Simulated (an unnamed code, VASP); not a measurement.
## One calculation of CuBr2N2, two programs

File POSCAR:

```
CuBr2N2
1.0
    4.1098889900      4.1098889900      0.0000000000
    4.1098889900     -4.1098889900      0.0000000000
    0.0000000000      0.0000000000     -3.9704895100
Cu N Br
1 2 2
Direct
    0.0000000000      0.0000000000      0.0000000000
    0.2500000000      0.7500000000      0.0000000000
    0.7500000000      0.2500000000      0.0000000000
    0.2330000000      0.2330000000      0.5000000000
    0.7670000000      0.7670000000      0.5000000000
```

INCAR.step1

```
PREC     = Accurate       # precision mode
ENCUT    = 520            # plane-wave cutoff, eV
ISMEAR   = -1             # smearing method
SIGMA    = 0.1            # smearing width, eV
LREAL    = F              # projectors in reciprocal space
LASPH    = T              # aspherical terms in the spheres
NELM     = 100            # most SCF steps
NBANDS   = 26             # bands
GGA      = PE             # functional
ALGO     = Normal         # electronic algorithm
EDIFF    = 1E-4           # SCF threshold, eV
LWAVE    = T              # write WAVECAR
LCHARG   = F              # write CHGCAR
```

Contents of INCAR.step2:

```
PREC     = Accurate       # precision mode
ENCUT    = 520            # plane-wave cutoff, eV
EDIFF    = 1E-7           # SCF threshold, eV
ISMEAR   = -1             # smearing method
SIGMA    = 0.1            # smearing width, eV
LREAL    = F              # projectors in reciprocal space
LASPH    = T              # aspherical terms in the spheres
NELM     = 100            # most SCF steps
ALGO     = Normal         # electronic algorithm
ISIF     = 2              # what is computed and relaxed
LWAVE    = F              # write WAVECAR
LCHARG   = F              # write CHGCAR
METAGGA  = R2SCAN         # meta-GGA
LMIXTAU  = T            
NBANDS   = 26             # bands
ISTART   = 1
```

File KPOINTS:

```
regular mesh
0
Gamma
  6 6 9
```

Input for the unnamed code:

```yaml
crystal:
  lattice:
    - [4.10988899, 4.10988899, 0.0]
    - [4.10988899, -4.10988899, 0.0]
    - [0.0, 0.0, -3.97048951]
  atoms:
    - { symbol: Cu, position: [0.0, 0.0, 0.0] }
    - { symbol: "N", position: [0.25, 0.75, 0.0] }
    - { symbol: "N", position: [0.75, 0.25, 0.0] }
    - { symbol: Br, position: [0.233, 0.233, 0.5] }
    - { symbol: Br, position: [0.767, 0.767, 0.5] }
  symmetry: { tolerance: 0.0003 }
kpoints:
  mp_grid: { grid: [6, 6, 9], shift: [0, 0, 0] }
  band_path:
    path:
      - [0.0, 0.0, 0.0]
      - [0.5, 0.5, 0.0]
      - [0.5, 0.5, 0.0]
      - [0.5, -0.5, 0.0]
      - [0.0, 0.0, 0.0]
      - [0.0, 0.0, 0.5]
      - [0.5, -0.5, 0.5]
      - [0.5, 0.5, 0.5]
      - [0.5, 0.5, 0.5]
      - [0.5, 0.5, 0.0]
      - [0.0, 0.0, 0.0]
    npoints: 6
magnetization:
  spin_polarized: false
scf:
  occupations: { method: fermi_dirac }
  lower_state_search: "off"
  max_iter: 200
hamiltonian:
  pseudopotentials: { kind: paw }
  xc: r2scan
basis:
  ecutwfc: 500
  fft_grid_basis: typed
output:
  forces: true
  stress: true
  eigenvalues: true
  bader: true
  populations: true
  elf: true
  write_potential: true
  volumetric_format: npy
  dos:
    e_range: [-12, 8]
    de: 0.05
    projected: { site_lists: { Br: [Br], Cu: [Cu], "N": ["N"] } }
checkpoint:
  read: saved_state
```

Alike in both runs: task single point; functional r2SCAN; k mesh 6 × 6 × 9; no spin polarisation.

|  | VASP | unnamed code |
| --- | --- | --- |
| version | VASP 6.6.1 | unnamed code |
| potentials or method | VASP PAW PBE potentials, release 64 (Cu, N, Br), cutoff 520 eV | PAW plane waves |
| occupations | fermi-dirac, width 0.1 eV | fermi-dirac |
| valence electrons in the cell | 35 | 43 |

```tsv
	VASP	unnamed code	unnamed code less VASP
pressure (GPa)	-9.8	-9.9	-0.09
traceless stress, the component that is largest in VASP (GPa)	-5.66	-5.87	-0.213
rms of the force components (eV/Å)	0.937	0.965	+0.0279
```

VASP's potentials were made for PBE, not for r2SCAN. Atom by atom the forces differ by 0.028 eV/Å (rms over components). VASP's potentials hold 35 valence electrons a cell and the unnamed code's 43, so a difference there can come from the potentials and not from the codes.
